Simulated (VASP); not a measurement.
# InSb (Imm2) in VASP: a series of runs

InSb is run at these levels: r2SCAN; tasks: single point.

All numbers are computed with VASP 6.6.1; they aren't measurements. Logs are shortened: lines on timing, memory, paths and dates and some standing lists are left out, and cuts for length are marked.

**1. The cell of the first run**

The structure is orthorhombic, space group Imm2 (No. 44). Conventional cell: a = 4.590 Å, b = 4.670 Å, c = 6.491 Å, α = 90.00°, β = 90.00°, γ = 90.00°. In (site symmetry mm2) has 4 Sb at 2.82 to 2.83 Å within 3.7 Å. Within 3.7 Å of Sb (site symmetry mm2) lie 4 In at 2.82 to 2.83 Å.

**2. Single point, r2SCAN (strained cell)**

POSCAR

```
InSb
1.0
    0.0282178975      3.2738493297      3.2456314322
    3.2738493297      0.0282178975      3.2456314322
    3.3020672272      3.3020672272      0.0000000000
In Sb
1 1
Direct
    0.0014565730      0.0014565730     -0.0014565730
    0.2485434270      0.2485434270      0.2514565730
```

INCAR.step1

```
PREC = Accurate ; ENCUT = 550
ISMEAR = 0 ; SIGMA = 0.1
LREAL = False ; LASPH = True
NELM = 120 ; NBANDS = 16
GGA = PE ; ALGO = Normal
EDIFF = 1E-5 ; LWAVE = True
LCHARG = False ; GGA_COMPAT = False
```

INCAR.step2

```
PREC = Accurate ; ENCUT = 550
EDIFF = 1E-6 ; ISMEAR = 0
SIGMA = 0.1 ; LREAL = False
LASPH = True ; NELM = 120
ALGO = Normal ; ISIF = 2
LWAVE = False ; LCHARG = True
METAGGA = R2SCAN ; LMIXTAU = True
LELF = True ; LVHAR = True
NBANDS = 16 ; ISTART = 1
GGA_COMPAT = False
```

KPOINTS

```
Automatic mesh
0
Gamma
  10 10 10
```

Potentials or basis: VASP PAW PBE potentials, release 64 (In_d, Sb).

Command:

```
$ cat potpaw_PBE.64/In_d/POTCAR potpaw_PBE.64/Sb/POTCAR > POTCAR
$ cp INCAR.step1 INCAR
$ mpirun -np 1 vasp_std > vasp.out
$ cp INCAR.step2 INCAR
$ mpirun -np 1 vasp_std > vasp.out
```

OUTCAR:

```text
PREC = Accurate
   ENCUT = 550
   EDIFF = 1E-6
   ISMEAR = 0
   LREAL = False
   LASPH = True
   NELM = 120
   ISIF = 2
   METAGGA = R2SCAN
   ISTART = 1

 ion  position               nearest neighbor table
   1  0.001  0.001  0.999-   2 2.82   2 2.82   2 2.83   2 2.83
   2  0.249  0.249  0.251-   1 2.82   1 2.82   1 2.83   1 2.83

  LATTYP: Found a body centered orthorhombic cell.
 ALAT       =     4.5900159899
 B/A-ratio  =     1.0173882328
 C/A-ratio  =     1.4142135624

  Lattice vectors:

 A1 = (   3.2738493297,   0.0282178975,  -3.2456314322)
 A2 = (  -3.2738493297,  -0.0282178975,  -3.2456314322)
 A3 = (   0.0282178975,   3.2738493297,   3.2456314322)

Analysis of symmetry for initial positions (statically):
=====================================================================
 Subroutine PRICEL returns:
 Original cell was already a primitive cell.

 Routine SETGRP: Setting up the symmetry group for a
 body centered orthorhombic supercell.

 Subroutine GETGRP returns: Found  4 space group operations
 (whereof  4 operations were pure point group operations)
 out of a pool of  8 trial point group operations.

The static configuration has the point symmetry C_2v.

Analysis of symmetry for dynamics (positions and initial velocities):
=====================================================================
 Subroutine PRICEL returns:
 Original cell was already a primitive cell.

 Routine SETGRP: Setting up the symmetry group for a
 body centered orthorhombic supercell.

 Subroutine GETGRP returns: Found  4 space group operations
 (whereof  4 operations were pure point group operations)
 out of a pool of  8 trial point group operations.

The dynamic configuration has the point symmetry C_2v.

 Subroutine INISYM returns: Found  4 space group operations
 (whereof  4 operations are pure point group operations),
 and found     1 'primitive' translations

----------------------------------------------------------------------------------------

                                     Primitive cell

  volume of cell :      69.5688

  direct lattice vectors                    reciprocal lattice vectors
     0.028217897  3.273849330  3.245631432    -0.154053228  0.154053228  0.154053228
     3.273849330  0.028217897  3.245631432     0.154053228 -0.154053228  0.154053228
     3.302067227  3.302067227  0.000000000     0.151420297  0.151420297 -0.154053228

  length of vectors
     4.610098597  4.610098597  4.669828257     0.266828018  0.266828018  0.263796531

  position of ions in fractional coordinates (direct lattice)
     0.001456573  0.001456573  0.998543427
     0.248543427  0.248543427  0.251456573

  ion indices of the primitive-cell ions
   primitive index   ion index
                 1           1
                 2           2

----------------------------------------------------------------------------------------

 KPOINTS: Automatic mesh

Automatic generation of k-mesh.
 Grid dimensions read from file:
 generate k-points for:   10   10   10

 Generating k-lattice:

  Cartesian coordinates                     Fractional coordinates (reciprocal lattice)
    -0.015405323  0.015405323  0.015405323     0.100000000 -0.000000000  0.000000000
     0.015405323 -0.015405323  0.015405323    -0.000000000  0.100000000  0.000000000
     0.015142030  0.015142030 -0.015405323     0.000000000  0.000000000  0.100000000

  Length of vectors
     0.026682802  0.026682802  0.026379653

  Shift w.r.t. Gamma in fractional coordinates (k-lattice)
     0.000000000  0.000000000  0.000000000

 Subroutine IBZKPT returns following result:
 ===========================================

 Found    171 irreducible k-points:

 Following reciprocal coordinates:
            Coordinates               Weight
  0.000000  0.000000  0.000000      1.000000
  0.100000  0.000000  0.000000      4.000000
  0.200000  0.000000  0.000000      4.000000
  0.300000 -0.000000  0.000000      4.000000
  0.400000  0.000000  0.000000      4.000000
  0.500000  0.000000  0.000000      2.000000
[... 16 lines left out ...]
  0.300000  0.300000  0.000000      2.000000
  0.400000  0.300000  0.000000      4.000000
 [... further k-points ...]
   k-points           NKPTS =    171   k-points in BZ     NKDIM =    171   number of bands    NBANDS=     16
   number of dos      NEDOS =    301   number of ions     NIONS =      2
   total plane-waves  NPLWV =  46656
   dimension x,y,z NGX =    36 NGY =   36 NGZ =   36
   dimension x,y,z NGXF=    72 NGYF=   72 NGZF=   72
   ions per type =               1   1
   NGX,Y,Z   is equivalent  to a cutoff of  12.98, 12.98, 12.82 a.u.
   NGXF,Y,Z  is equivalent  to a cutoff of  25.96, 25.96, 25.63 a.u.
 SYSTEM =  unknown system
   PREC   = accura    normal or accurate (medium, high low for compatibility)
   ISTART =      1    job   : 0-new  1-cont  2-samecut
   ICHARG =      0    charge: 1-file 2-atom 10-const
   ISPIN  =      1    spin polarized calculation?
   LNONCOLLINEAR =      F non collinear calculations
   LSORBIT =      F    spin-orbit coupling
   LASPH  =      T    aspherical Exc in radial PAW
   ENCUT  =  550.0 eV  40.42 Ry    6.36 a.u.   8.82  8.82  8.93*2*pi/ulx,y,z
   NELM   =    120;   NELMIN=  2; NELMDL=  0     # of ELM steps
   EDIFF  = 0.1E-05   stopping-criterion for ELM
   LREAL  =      F    real-space projection
   EDIFFG = 0.1E-04   stopping-criterion for IOM
   NSW    =      0    number of steps for IOM
   IBRION =     -1    ionic relax: 0-MD 1-quasi-New 2-CG
   NFREE  =      0    steps in history (QN), initial steepest desc. (CG)
   ISIF   =      2    stress and relaxation
   ISYM   =      2    0-nonsym 1-usesym 2-fastsym
   POTIM  = 0.5000    time-step for ionic-motion
   TEBEG  =    0.0;   TEEND  =   0.0 temperature during run
   PSTRESS=    0.0 pullay stress
   NELECT =      18.0000    total number of electrons
   NUPDOWN=      -1.0000    fix difference up-down
   EMIN   =  10.00;   EMAX   =-10.00  energy-range for DOS
   EFERMI =   0.00;   METHOD = LEGACY
   ISMEAR =     0;   SIGMA  =   0.10  broadening in eV -4-tet -1-fermi 0-gaus
   EFERMI_NEDOS =   21; number of points for ismear=-14 and -15
   IALGO  =     38    algorithm
   IMIX   =      4    mixing-type and parameters
     AMIX     =   0.40;   BMIX     =  1.00
     AMIX_MAG =   1.60;   BMIX_MAG =  1.00
  volume/ion in A,a.u.               =      34.78       234.74
  Fermi-wavevector in a.u.,A,eV,Ry     =   1.043184  1.971332 14.806306  1.088233
  Thomas-Fermi vector in A             =   2.177882
   LORBIT       =      0    0 simple, 1 ext, 2 COOP (PROOUT), +10 PAW based schemes
   METAGGA = R2SCAN    functional components
   LHFCALC =     F    Hartree Fock is set to
   AEXX    =    0.0000 exact exchange contribution
   IVDW    =     0    specifies the selected vdW correction
   LEPSILON=     F    determine dielectric tensor
   LRPA    =     F    only Hartree local field effects (RPA)
 non-spin polarized calculation
 Gauss-broadening in eV      SIGMA  =   0.10
  energy-cutoff  :      550.00
  volume of cell :       69.57
 maximum number of plane-waves:      2058
   NGX = 17   NGY = 17   NGZ = 17

 number of electron      17.9999997 magnetization

 Free energy of the ion-electron system (eV)
  ---------------------------------------------------
  ext. energy  EPLUGINS =         0.00000000
  ---------------------------------------------------
  free energy    TOTEN  =       -48.76419715 eV

  energy without entropy =      -48.76405233  energy(sigma->0) =      -48.76412474

 E-fermi :   4.7734     XC(G=0):  -9.1403

 val. band max:        4.7260741008   @ k =   0.0000   0.0000   0.0000
 cond. band min:       4.7899379719   @ k =   0.0000   0.0000   0.0000
 fundamental gap:      0.0638638711
 Fermi energy:         4.7733672599

 k-point     1 :       0.0000    0.0000    0.0000
  band No.  band energies     occupation
      1     -10.3682      2.00000
      2     -10.3669      2.00000
      3     -10.3658      2.00000
      4     -10.2728      2.00000
      5     -10.2711      2.00000
      6      -6.2924      2.00000
[... 8 lines left out ...]
     15      13.2751      0.00000
     16      13.3980      0.00000

 k-point     2 :       0.1000    0.0000    0.0000
  band No.  band energies     occupation
      1     -10.3724      2.00000
      2     -10.3647      2.00000
      3     -10.3642      2.00000
      4     -10.2728      2.00000
      5     -10.2713      2.00000
      6      -6.1977      2.00000
[... 8 lines left out ...]
     15      12.6478      0.00000
     16      12.7793      0.00000

 k-point     3 :       0.2000    0.0000    0.0000
  band No.  band energies     occupation
      1     -10.3847      2.00000
      2     -10.3591      2.00000
      3     -10.3589      2.00000
      4     -10.2729      2.00000
      5     -10.2714      2.00000
      6      -5.9246      2.00000
[... 8 lines left out ...]
     15      12.2423      0.00000
     16      12.3859      0.00000

 k-point     4 :       0.3000   -0.0000    0.0000
  band No.  band energies     occupation
      1     -10.3997      2.00000
      2     -10.3529      2.00000
      3     -10.3528      2.00000
      4     -10.2723      2.00000
      5     -10.2710      2.00000
      6      -5.5156      2.00000
[... 8 lines left out ...]
     15      12.5132      0.00000
     16      12.6634      0.00000

 k-point     5 :       0.4000    0.0000    0.0000
  band No.  band energies     occupation
      1     -10.4117      2.00000
      2     -10.3485      2.00000
      3     -10.3483      2.00000
      4     -10.2712      2.00000
      5     -10.2701      2.00000
      6      -5.0840      2.00000
[... 8 lines left out ...]
     15      13.4238      0.00000
     16      13.5740      0.00000

 k-point     6 :       0.5000    0.0000    0.0000
  band No.  band energies     occupation
      1     -10.4163      2.00000
      2     -10.3470      2.00000
      3     -10.3468      2.00000
      4     -10.2706      2.00000
      5     -10.2696      2.00000
      6      -4.8761      2.00000
[... 8 lines left out ...]
     15      14.3200      0.00000
     16      14.4628      0.00000

 k-point     7 :       0.1000    0.1000    0.0000
  band No.  band energies     occupation
      1     -10.3744      2.00000
      2     -10.3642      2.00000
      3     -10.3626      2.00000
      4     -10.2742      2.00000
      5     -10.2702      2.00000
      6      -6.1667      2.00000
[... 8 lines left out ...]
     15      12.0694      0.00000
     16      13.3829      0.00000

 k-point     8 :       0.2000    0.1000    0.0000
  band No.  band energies     occupation
      1     -10.3852      2.00000
      2     -10.3594      2.00000
      3     -10.3571      2.00000
      4     -10.2755      2.00000
      5     -10.2694      2.00000
      6      -5.9529      2.00000
[... 8 lines left out ...]
     15      12.4614      0.00000
     16      13.0611      0.00000

 k-point     9 :       0.3000    0.1000    0.0000
  band No.  band energies     occupation
      1     -10.3989      2.00000
      2     -10.3538      2.00000
      3     -10.3506      2.00000
      4     -10.2759      2.00000
      5     -10.2688      2.00000
      6      -5.5859      2.00000
[... 8 lines left out ...]
     15      12.7518      0.00000
     16      13.1289      0.00000
[... 172 lines left out ...]
 k-point    19 :       0.5000    0.2000    0.0000
  band No.  band energies     occupation
      1     -10.4239      2.00000
      2     -10.3420      2.00000
      3     -10.3372      2.00000
      4     -10.2782      2.00000
      5     -10.2675      2.00000
      6      -4.7162      2.00000
[... 8 lines left out ...]
     15      14.4465      0.00000
     16      14.4470      0.00000

 k-point    20 :      -0.4000    0.2000    0.0000
  band No.  band energies     occupation
      1     -10.4234      2.00000
      2     -10.3420      2.00000
      3     -10.3387      2.00000
      4     -10.2750      2.00000
      5     -10.2701      2.00000
      6      -4.6554      2.00000
[... 8 lines left out ...]
     15      13.0881      0.00000
     16      14.1733      0.00000

 k-point    21 :      -0.3000    0.2000    0.0000
  band No.  band energies     occupation
      1     -10.4170      2.00000
      2     -10.3436      2.00000
      3     -10.3435      2.00000
      4     -10.2728      2.00000
      5     -10.2723      2.00000
      6      -4.9529      2.00000
[... 8 lines left out ...]
     15      13.3180      0.00000
     16      14.6896      0.00000

 k-point    22 :      -0.2000    0.2000    0.0000
  band No.  band energies     occupation
      1     -10.4064      2.00000
      2     -10.3503      2.00000
      3     -10.3470      2.00000
      4     -10.2739      2.00000
      5     -10.2711      2.00000
      6      -5.3698      2.00000
[... 8 lines left out ...]
     15      13.6022      0.00000
     16      14.1076      0.00000

 k-point    23 :       0.3000    0.3000    0.0000
  band No.  band energies     occupation
      1     -10.4207      2.00000
      2     -10.3399      2.00000
      3     -10.3372      2.00000
      4     -10.2847      2.00000
      5     -10.2647      2.00000
      6      -5.2407      2.00000
[... 8 lines left out ...]
     15      14.2279      0.00000
     16      14.8741      0.00000

 k-point    24 :       0.4000    0.3000    0.0000
  band No.  band energies     occupation
      1     -10.4301      2.00000
      2     -10.3353      2.00000
      3     -10.3315      2.00000
      4     -10.2863      2.00000
      5     -10.2639      2.00000
      6      -4.8840      2.00000
[... 8 lines left out ...]
     15      14.7133      0.00000
     16      15.2742      0.00000

 [... further k-points ...]

------------------------ aborting loop because EDIFF is reached ----------------------------------------

  FORCE on cell =-STRESS in cart. coord.  units (eV):
  Direction    XX          YY          ZZ          XY          YZ          ZX
  --------------------------------------------------------------------------------------
  -------------------------------------------------------------------------------------
  Total        0.2013433      0.2013433      0.3092862     -0.2202930      0.0000000      0.0000000
  in kB        4.6369613      4.6369613      7.1228996     -5.0733748      0.0000000      0.0000000
  external PRESSURE =       5.4656074 kB  Pullay stress =       0.0000000 kB

 VOLUME and BASIS-vectors are now :
 -----------------------------------------------------------------------------
  energy-cutoff  :      550.00
  volume of cell :       69.57
      direct lattice vectors                 reciprocal lattice vectors
     0.028217897  3.273849330  3.245631432    -0.154053228  0.154053228  0.154053228
     3.273849330  0.028217897  3.245631432     0.154053228 -0.154053228  0.154053228
     3.302067227  3.302067227  0.000000000     0.151420297  0.151420297 -0.154053228

 POSITION                                       TOTAL-FORCE (eV/Angst)
 -----------------------------------------------------------------------------------
      3.30207      3.30207      0.00945        -0.000000     -0.000000     -0.000037
      1.65103      1.65103      1.61336         0.000000      0.000000      0.000037
 -----------------------------------------------------------------------------------
    total drift:                                0.000000      0.000000     -0.000047

  FREE ENERGIE OF THE ION-ELECTRON SYSTEM (eV)
  ---------------------------------------------------
  free  energy   TOTEN  =       -48.7641971454 eV

  energy  without entropy=      -48.7640523270  energy(sigma->0) =      -48.76412474
```

It took 13 min on 1 thread of Oxide Virtual Turin-like, shared host; peak memory 0.35 GiB.

Results:

```yaml
Free_energy: -48.7642 eV
Pressure: 0.5 GPa
Band_gap_on_the_k_mesh: 0.06 eV
```

Caveat: the cell differs from its parent crystal (strained cell); semilocal functionals underestimate gaps, and a narrow one can read as zero; the PAW data sets were made with another functional, which shifts forces and pressure a little; spin-orbit coupling is left out, which moves the levels of the heavy elements.

**3. Single point, r2SCAN**

POSCAR is that of step 2.

INCAR.step1

```
SYSTEM = InSb
PREC = Accurate ; ENCUT = 550
ISMEAR = 0 ; SIGMA = 0.01
LREAL = .FALSE. ; LASPH = .TRUE.
NELM = 120 ; NBANDS = 16
GGA = PE ; ALGO = Normal
EDIFF = 1E-5 ; LWAVE = .TRUE.
LCHARG = .FALSE. ; GGA_COMPAT = .FALSE.
```

INCAR.step2

```
SYSTEM = InSb
PREC = Accurate ; ENCUT = 550
EDIFF = 1E-6 ; ISMEAR = 0
SIGMA = 0.01 ; LREAL = .FALSE.
LASPH = .TRUE. ; NELM = 120
ALGO = Normal ; ISIF = 2
LWAVE = .FALSE. ; LCHARG = .FALSE.
METAGGA = R2SCAN ; LMIXTAU = .TRUE.
NBANDS = 16 ; ISTART = 1
GGA_COMPAT = .FALSE.
```

KPOINTS

```
Automatic mesh
0
G
  10 10 10
  0 0 0
```

Potentials or basis: VASP PAW PBE potentials, release 64 (In_d, Sb).

Command:

```
$ cat potpaw_PBE.64/In_d/POTCAR potpaw_PBE.64/Sb/POTCAR > POTCAR
$ cp INCAR.step1 INCAR
$ mpirun -np 1 vasp_std > vasp.out
$ cp INCAR.step2 INCAR
$ mpirun -np 1 vasp_std > vasp.out
```

Wall time 18 min (1 thread of Oxide Virtual Turin-like, shared host); peak memory 0.35 GiB.

The run converged. Its results:

| Item | Value |
| --- | --- |
| Free energy | -48.7641 eV |
| Pressure | 0.5 GPa |
| Band gap on the k mesh | 0.06 eV |

Stress tensor (GPa, compression positive):
```
 0.46 -0.50  0.00
-0.50  0.46  0.00
 0.00  0.00  0.70
```

Levels at points of the mesh, in eV from the valence-band top:
```
           k point  band 5  band 6  band 7  band 8  band 9  band 10  band 11  band 12  band 13  band 14
(0.00, 0.00, 0.00)  -15.00  -11.02   -0.12   -0.04    0.00     0.06     3.12     3.17     3.25     6.12
(0.50, 0.00, 0.00)  -15.00   -9.60   -5.69   -1.15   -1.04     0.67     3.99     4.05     6.40     8.73
(0.50, 0.50, 0.00)  -14.99   -8.99   -5.99   -2.44   -2.27     1.38     1.63     8.51     8.60     9.27
(0.00, 0.00, 0.50)  -15.00   -9.65   -5.73   -1.02   -1.02     0.82     4.07     4.09     6.47     8.61
(0.50, 0.00, 0.50)  -14.99   -9.02   -6.03   -2.31   -2.31     1.54     1.58     8.49     8.55     9.25
```

Caveat: semilocal functionals underestimate gaps, and a narrow one can read as zero; the PAW data sets were made with another functional, which shifts forces and pressure a little; spin-orbit coupling is left out, which moves the levels of the heavy elements.
